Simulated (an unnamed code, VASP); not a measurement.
**CaO: VASP beside the unnamed code**

Contents of POSCAR:

```
CaO
1.0
    0.0000000000      2.3975501265      2.3855623759
    2.3975501265      0.0000000000      2.3855623759
    2.3975501265      2.3975501265      0.0000000000
Ca O
1 1
Direct
    0.0000000000      0.0000000000      0.0000000000
    0.5000000000      0.5000000000      0.5000000000
```

File INCAR.step1:

```
SYSTEM = CaO
PREC = Accurate
ENCUT = 520
EDIFF = 1E-5
ISMEAR = 0
SIGMA = 0.01
LREAL = .FALSE.
LASPH = .TRUE.
NELM = 60
ALGO = Normal
ISIF = 2
LWAVE = .TRUE.
LCHARG = .FALSE.
NBANDS = 15
GGA = PE
```

INCAR.step2

```
SYSTEM = CaO
PREC = Accurate
ENCUT = 520
EDIFF = 1E-6
ISMEAR = 0
SIGMA = 0.01
LREAL = .FALSE.
LASPH = .TRUE.
NELM = 60
ALGO = Normal
ISIF = 2
LWAVE = .FALSE.
LCHARG = .FALSE.
GGA = PE
LHFCALC = .TRUE.
HFSCREEN = 0.2079
PRECFOCK = Normal
NBANDS = 15
ISTART = 1
```

The input KPOINTS:

```
regular mesh
0
G
  6 6 6
  0 0 0
```

Input for the unnamed code:

```yaml
crystal:
  lattice:
    - [0.0, 2.3975501265, 2.3855623759]
    - [2.3975501265, 0.0, 2.3855623759]
    - [2.3975501265, 2.3975501265, 0.0]
  atoms:
    - { symbol: Ca, position: [0.0, 0.0, 0.0] }
    - { symbol: O, position: [0.5, 0.5, 0.5] }
kpoints:
  mp_grid: { grid: [6, 6, 6] }
  band_path:
    path:
      - [0.0, 0.0, 0.0]
      - [0.5, 0.0, 0.5]
      - [0.625, 0.25, 0.625]
      - [0.375, 0.375, 0.75]
      - [0.5, 0.5, 0.5]
      - [0.5, 0.25, 0.75]
    npoints: 1
hamiltonian:
  xc: hse06
scf:
  occupations: { method: fixed }
  n_extra_bands: 4
output:
  forces: true
  stress: true
  eigenvalues: true
```

Change from the starting cell: uniaxial_z strain -0.5%.

Alike in both runs: task single point; functional HSE06; k mesh 6 × 6 × 6; no spin polarisation.

|  | VASP | unnamed code |
| --- | --- | --- |
| version | VASP 6.6.1 | unnamed code |
| potentials or method | VASP PAW PBE potentials, release 64 (Ca_sv, O) | plane waves, PAW |
| plane-wave cutoff (eV) | 520 | 420 |
| occupations | gaussian, width 0.01 eV | fixed |
| valence electrons in the cell | 16 | 16 |

VASP gave:

- gap on the k mesh at the Fermi level (eV): 5.28
- pressure (GPa): 1.6
- traceless stress, the component that is largest in VASP (GPa): 0.59

**Question.** Estimate the unnamed code's values.

**Answer.** gap on the k mesh at the Fermi level (eV): 5.29; pressure (GPa): 0.8; traceless stress, the component that is largest in VASP (GPa): 0.56.

The unnamed code's warnings: stress exchange threshold loose, stress scf threshold loose.
